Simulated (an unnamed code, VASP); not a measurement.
One calculation of CsCl, two programs

INCAR

```
PREC = Accurate
ENCUT = 520
EDIFF = 1E-7
ISMEAR = 0
SIGMA = 0.05
LREAL = False
LASPH = True
NELM = 60
ALGO = Normal
ISIF = 2
LWAVE = False
LCHARG = False
GGA = PE
NBANDS = 15
```

The input KPOINTS:

```
regular mesh
0
Gamma
  6 6 6
```

The input POSCAR:

```
CsCl
1.0
    4.1230000000      0.0000000000      0.0000000000
    0.0000000000      4.1230000000      0.0000000000
    0.0000000000      0.0000000000      4.0199250000
Cs Cl
1 1
Direct
    0.0000000000      0.0000000000      0.0000000000
    0.5000000000      0.5000000000      0.5000000000
```

Input for the unnamed code:

```yaml
crystal:
  lattice:
    - [4.123, 0.0, 0.0]
    - [0.0, 4.123, 0.0]
    - [0.0, 0.0, 4.019925]
  atoms:
    - { symbol: Cs, position: [0.0, 0.0, 0.0] }
    - { symbol: Cl, position: [0.5, 0.5, 0.5] }
basis:
  ecutwfc: 420
kpoints:
  mp_grid: { grid: [6, 6, 6] }
hamiltonian:
  xc: pbe
scf:
  occupations: { method: gaussian, width: 0.05 }
output:
  forces: true
  stress: true
  eigenvalues: true
  write_density: true
  write_potential: true
  elf: true
  volumetric_format: npy
```

Change from the starting cell: strain +0.000 along x and y, -0.025 along z, atoms carried along.

Alike in both runs: task single point; functional PBE; k mesh 6 × 6 × 6; occupations gaussian, width 0.05 eV; no spin polarisation.

|  | VASP | unnamed code |
| --- | --- | --- |
| version | VASP 6.6.1 | unnamed code |
| potentials or method | VASP PAW PBE potentials, release 64 (Cs_sv, Cl), cutoff 520 eV | scalar-relativistic, plane waves, PAW |
| valence electrons in the cell | 16 | 16 |

VASP gave:

- gap on the k mesh at the Fermi level (eV): 5.28
- least direct gap on the mesh (eV): 5.28
- pressure (GPa): 1.6
- traceless stress, the component that is largest in VASP (GPa): 0.50

**Question.** Estimate the unnamed code's values.

**Answer.** gap on the k mesh at the Fermi level (eV): 5.29; least direct gap on the mesh (eV): 5.29; pressure (GPa): 1.5; traceless stress, the component that is largest in VASP (GPa): 0.49.

Neither program's run includes spin-orbit coupling.

Run times:

- unnamed code: 2.9 s of wall time on 1 thread of an Arm Neoverse V1, started by `dft run input.yaml --threads 1 --pin off --max-ram 2560MiB --backend cpu --events-out ev --progress --plain --runs-dir out`.

Each time is that of a single run on a host shared with other jobs, which can slow it. A run may also have computed things that aren't shown. The unnamed code was a development build.
